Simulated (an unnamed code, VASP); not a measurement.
## CaF2: VASP beside the unnamed code

```xyz
3
Lattice="2.5737 -2.6465 0.6307 2.5737 2.6465 0.6307 -0.7568 0.0000 2.9220" Properties=species:S:1:pos:R:3 pbc="T T T"
Ca    2.5737    0.0000    0.6307
F     0.9084    1.3233    1.7764
F     0.9084   -1.3233    1.7764
```

Alike in both runs: functional PBE; k mesh 4 × 4 × 4; occupations gaussian, width 0.15 eV; no spin polarisation.

The unnamed code relaxed the structure, and its values are those at the end. VASP's run is a single point on that final structure, the one shown.

|  | VASP | unnamed code |
| --- | --- | --- |
| version | VASP 6.6.1 | unnamed code |
| potentials or method | VASP PAW PBE potentials, release 64 (Ca_sv, F), cutoff 600 eV | scalar-relativistic, plane waves, PAW |
| valence electrons in the cell | 24 | 24 |

VASP gave:

```
gap on the k mesh at the Fermi level (eV) : 5.15
least direct gap on the mesh (eV)         : 5.74
pressure (GPa)                            : 0.2
```

Q: Which values does the unnamed code return?

A: gap on the k mesh at the Fermi level (eV): 5.16; least direct gap on the mesh (eV): 5.75; pressure (GPa): 0.1.

With one functional, cell and mesh, what is left measures potentials, basis and numerics.

The k mesh is coarse, so the values compare programs but aren't converged.

How long it took:

- unnamed code: 22 s of wall time on 1 thread of an Intel Xeon at 2.7 GHz, started by `dft run input.yaml --threads 1 --pin off --max-ram 2560MiB --backend cpu --events-out ev --progress --plain --runs-dir out`.

Each run was timed once on a host shared with other jobs, which can slow it. The unnamed code's time covers its whole relaxation, of 14 steps. The unnamed code was a development build.
